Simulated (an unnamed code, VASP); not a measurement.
## NaP2: VASP beside the unnamed code

The input INCAR:

```
  PREC = Accurate
  ENCUT = 600
  EDIFF = 1E-6
  ISMEAR = 0
  SIGMA = 0.1
  LREAL = False
  LASPH = True
  NELM = 60
  ALGO = Normal
  ISIF = 3
  LWAVE = False
  LCHARG = False
  GGA = PE
  IBRION = 2
  NSW = 100
  EDIFFG = -0.01
```

KPOINTS

```
regular mesh
0
Gamma
  12 12 14
```

File POSCAR:

```
NaP2
1.0
    4.4276960840      0.0000000000      0.0000000000
   -2.2138480420      3.8344972890      0.0000000000
    0.0000000000      0.0000000000      3.1114932893
Na P
1 2
Direct
    0.0000000000      0.0000000000      0.0000000000
    0.3333333333      0.6666666667      0.5000000000
    0.6666666667      0.3333333333      0.5000000000
```

Input for the unnamed code:

```yaml
crystal:
  lattice:
    - [4.427696084, 0.0, 0.0]
    - [-2.213848042, 3.834497289, 0.0]
    - [0.0, 0.0, 3.1114932893]
  atoms:
    - { symbol: Na, position: [0.0, 0.0, 0.0] }
    - { symbol: P, position: [0.3333333333, 0.6666666667, 0.5] }
    - { symbol: P, position: [0.6666666667, 0.3333333333, 0.5] }
basis:
  ecutwfc: 420
kpoints:
  mp_grid: { grid: [12, 12, 14] }
hamiltonian:
  xc: pbe
scf:
  occupations: { method: gaussian, width: 0.1 }
output:
  forces: true
  stress: true
  eigenvalues: true
  write_density: true
  write_potential: true
  elf: true
  volumetric_format: npy
relax:
  adjacent_minimum: "off"
  f_tol: 0.01
  max_steps: 80
  cell: { stress_tol: 0.05 }
```

Alike in both runs: task relaxation of cell and atoms; functional PBE; k mesh 12 × 12 × 14; occupations gaussian, width 0.1 eV; no spin polarisation.

```csv
,VASP,unnamed code
version,VASP 6.6.1,unnamed code
potentials or method,"VASP PAW PBE potentials, release 64 (Na_pv, P), cutoff 600 eV","scalar-relativistic, plane waves, PAW"
valence electrons in the cell,17,19
```

```tsv
	VASP	unnamed code	unnamed code less VASP
gap on the k mesh at the Fermi level, each at its own relaxed structure (eV)	none	none	-
relaxed volume (Å³/atom)	21.26	21.32	+0.060
relaxed length of the cell vector where the two differ most in proportion (Å)	4.415	4.426	+0.0106
```

A gap of «none» marks a metal or a gap that the smearing closes. VASP's potentials hold 17 valence electrons a cell and the unnamed code's 19, so a difference there can come from the potentials and not from the codes.

Noted on VASP's run: the volume moved by over 15 %.

How long it took:

- unnamed code: 144 s of wall time on 1 thread of an Arm Neoverse V1, started by `dft run input.yaml --threads 1 --pin off --max-ram 2048MiB --backend cpu --events-out ev --progress --plain --runs-dir out`.

Each run was timed once on a host shared with other jobs, which can slow it. The unnamed code's time covers its whole relaxation, of 17 steps. The unnamed code was a development build.
